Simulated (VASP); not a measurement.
C: single point with PBEsol+D3(BJ)

The system is C.

```
CELL_PARAMETERS angstrom
1.22905 0.70959 3.28297
-1.22905 0.70959 3.28297
0.00000 -1.41918 3.28297
ATOMIC_POSITIONS crystal
C 0.15546 0.15546 0.16955
C 0.84454 0.84454 0.83045
```

This cell differs from its parent crystal: atoms displaced along several vibrational modes.

```json
{
  "Program": "VASP 6.6.1",
  "Task": "single point",
  "Functional": "PBEsol",
  "Dispersion": "D3(BJ)",
  "Potentials or basis": "VASP PAW PBE potentials, release 64 (C)",
  "Cutoff": "520 eV",
  "k mesh": "15 × 15 × 15",
  "Occupations": "gaussian, width 0.05 eV",
  "Spin": "no spin polarisation"
}
```

```yaml
Pressure: 0.4 GPa
Largest_force: 3.057 eV/Å
Dispersion_energy_per_atom: -0.113 eV
```

Forces in eV/Å, atoms in the order of the input:
```
C    0.000  2.261  2.058
C    0.000 -2.261 -2.058
```

Stress tensor (GPa, compression positive):
```
-2.61  0.00  0.00
 0.00  6.91 -2.68
 0.00 -2.68 -3.11
```

It took 99 s on 1 thread of Intel(R) Xeon(R) 6975P-C (Granite Rapids) (shared host), peak memory 0.27 GiB.

Caveat: the cell differs from its parent crystal (atoms displaced along several vibrational modes); the stress differs along the axes, from -3 to 7 GPa; the PAW data sets were made with another functional, which shifts forces and pressure a little.
